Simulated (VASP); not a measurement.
Write the native input for VASP 6.6.1 that does the following.

```
Task                   : single point
Functional             : PBEsol
Dispersion             : D4
Potentials or basis    : VASP PAW PBE potentials, release 64 (Te, W_sv, B, As)
Cutoff                 : 420 eV
k mesh                 : 12 × 12 × 1
Occupations            : gaussian, width 0.04 eV
Spin                   : no spin polarisation
Dipole correction      : yes
Further INCAR settings : ALGO = Normal; EDIFF = 1e-06; NBANDS = 25; NELMDL = -8
```

The structure of BTe2AsW (an interface model) lies in POSCAR:

```
BTe2AsW
1.0
    3.4109883559      0.0000000000      0.0000000000
   -1.7054941779      2.9540025682      0.0000000000
    0.0000000000      0.0000000000     21.8400000000
Te W B As
2 1 1 1
Direct
    0.6666666667      0.3333333333      0.3314231052
    0.6666666667      0.3333333333      0.5000960686
    0.3333333333      0.6666666667      0.4157399274
    0.3333333333      0.6666666667      0.6734806294
    0.6666666667      0.3333333333      0.6726668628
```

The input as run:

INCAR

```
SYSTEM = BTe2AsW
PREC     = Accurate       ! precision mode
ENCUT    = 420            ! plane-wave cutoff, eV
EDIFF    = 1E-6           ! SCF threshold, eV
ISMEAR   = 0              ! smearing method
SIGMA    = 0.04           ! smearing width, eV
LREAL    = .False.        ! projectors in reciprocal space
LASPH    = .True.         ! aspherical terms in the spheres
NELM     = 120            ! most SCF steps
ALGO     = Normal         ! electronic algorithm
ISIF     = 2              ! what is computed and relaxed
LWAVE    = .False.        ! write WAVECAR
LCHARG   = .False.        ! write CHGCAR
LDIPOL   = .True.       
IDIPOL   = 3            
DIPOL    = 0.5 0.5 0.519
GGA      = PS             ! functional
IVDW     = 13             ! dispersion correction
NBANDS   = 25             ! bands
GGA_COMPAT= .False.      
NELMDL   = -8
```

KPOINTS

```
Automatic mesh
0
Gamma
  12 12 1
  0 0 0
```

Potentials or basis: VASP PAW PBE potentials, release 64 (Te, W_sv, B, As).

Launch:

```bash
$ cat potpaw_PBE.64/Te/POTCAR potpaw_PBE.64/W_sv/POTCAR potpaw_PBE.64/B/POTCAR potpaw_PBE.64/As/POTCAR > POTCAR
$ mpirun -np 1 vasp_std > vasp.out
```

It gave:

- Largest force: 0.038 eV/Å
- Band gap on the k mesh: 0.37 eV
- Dispersion energy per atom: -0.213 eV

Caveat: the PAW data sets were made with another functional, which shifts forces and pressure a little; spin-orbit coupling is left out, which moves the levels of the heavy elements.

It took 92 s on 1 thread of Intel Xeon 8481C (shared host), peak memory 0.34 GiB.
